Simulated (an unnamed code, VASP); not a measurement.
## Two plane-wave programs on K

```
CELL_PARAMETERS angstrom
-2.29939 2.62787 2.62787
2.62787 -2.29939 2.62787
2.62787 2.62787 -2.29939
ATOMIC_POSITIONS crystal
K 0.00000 0.00000 0.00000
```

Alike in both runs: task single point; functional PBEsol; k mesh 14 × 14 × 14; occupations gaussian, width 0.15 eV; no spin polarisation.

|  | VASP | unnamed code |
| --- | --- | --- |
| version | VASP 6.6.1 | unnamed code |
| potentials or method | VASP PAW PBE potentials, release 64 (K_sv) | scalar-relativistic, plane waves, PAW |
| plane-wave cutoff (eV) | 520 | 420 |
| valence electrons in the cell | 9 | 9 |

|  | VASP | unnamed code | unnamed code less VASP |
| --- | --- | --- | --- |
| gap on the k mesh at the Fermi level (eV) | none | none | - |
| pressure (GPa) | 0.0 | 0.0 | +0.01 |
| traceless stress, the component that is largest in VASP (GPa) | -0.23 | -0.23 | 0.000 |

VASP's potentials were made for PBE, not for PBEsol. A gap of «none» marks a metal or a gap that the smearing closes. The functional is the same, so the differences come from potentials, cutoffs and numerics.

Time and hardware:

- unnamed code: 10 s of wall time on 1 thread of an Arm Neoverse V2, started by `dft run input.yaml --threads 1 --pin off --max-ram 2560MiB --backend cpu --events-out ev --progress --plain --runs-dir out`.

Each time is that of a single run on a host shared with other jobs, which can slow it. A run may also have computed things that aren't shown. The unnamed code was a development build. These times show the scale of the cost.
